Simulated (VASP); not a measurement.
**Fe: single point with r2SCAN**

Fe:

```
Fe
1.0
     0.00000    1.70627    1.70627
     1.70627    0.00000    1.70627
     1.70627    1.70627    0.00000
Fe
1
Direct
  0.00000 0.00000 0.00000
```

```
Program             : VASP 6.6.1
Task                : single point
Functional          : r2SCAN
Potentials or basis : VASP PAW PBE potentials, release 64 (Fe)
Cutoff              : 660 eV
k mesh              : 8 × 8 × 8
Occupations         : fermi-dirac, width 0.1 eV
Spin                : no spin polarisation
```

| Item | Value |
| --- | --- |
| Pressure | 0.0 GPa |
| Band gap on the k mesh | zero (band 4 reaches 8.38 eV, above the bottom of band 5 at 6.47 eV) |

Levels at points of the mesh, in eV from the Fermi level:
```tsv
k point	band 1	band 2	band 3	band 4	band 5	band 6	band 7	band 8
(0.00, 0.00, 0.00)	-9.47	-1.70	-1.70	-1.70	-0.03	-0.03	24.65	30.83
(0.50, 0.00, 0.00)	-5.20	-1.81	-1.81	0.09	1.12	1.12	9.01	23.15
(0.50, 0.50, 0.00)	-5.34	-4.52	1.08	1.42	1.42	3.43	12.50	17.46
```

It took 16 s on 1 thread of Intel(R) Xeon(R) Platinum 8259CL CPU @ 2.50GHz (Skylake/Cascade Lake), on a shared host, peak memory 0.13 GiB.

Caveat: the k points lie up to 0.40 Å⁻¹ apart; the PAW data sets were made with another functional, which shifts forces and pressure a little; the run has no spin polarisation. Spin polarisation is off, so any magnetic state and its effect on volume and gap are missing.
